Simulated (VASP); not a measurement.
Input of a VASP 6.6.1 run:

File INCAR:

```
SYSTEM = AlN
  ALGO = Normal
  DIPOL = 0.5 0.5 0.500
  EDIFF = 1E-6
  ENCUT = 520
  GGA = PE
  GGA_COMPAT = .FALSE.
  IDIPOL = 3
  ISIF = 2
  ISMEAR = 0
  IVDW = 12
  LASPH = .TRUE.
  LCHARG = .FALSE.
  LDIPOL = .TRUE.
  LREAL = .FALSE.
  LWAVE = .FALSE.
  NBANDS = 11
  NELM = 120
  NELMDL = -8
  PREC = Accurate
  SIGMA = 0.02
```

File KPOINTS:

```
k-points
0
G
  9 9 1
  0 0 0
```

POSCAR

```
AlN
1.0
    3.1270000000      0.0000000000      0.0000000000
   -1.5635000000      2.7080614376      0.0000000000
    0.0000000000      0.0000000000     28.0000000000
Al N
1 1
Direct
    0.3333333333      0.6666666667      0.5101964286
    0.6666666667      0.3333333333      0.4898035714
```

Potentials or basis: VASP PAW PBE potentials, release 64 (Al, N).

Launch:

```bash
$ cat potpaw_PBE.64/Al/POTCAR potpaw_PBE.64/N/POTCAR > POTCAR
$ mpirun -np 1 vasp_std > vasp.out
```

Task: Predict the band gap on the k mesh.

Result: 1.59 eV.

Task: Estimate the largest force.

Result: 3.420 eV/Å.

Task: Estimate the dispersion energy per atom.

Result: -0.091 eV.

Forces in eV/Å, atoms in the order of the input:
```
Al   0.000  0.000 -3.420
N    0.000  0.000  3.420
```

Cost: the PBE+D3(BJ) single point behind this (2 atoms in its input) needed 89 s of wall time on one MPI rank of Intel Xeon 8259CL. The host was shared, so the time is rough.
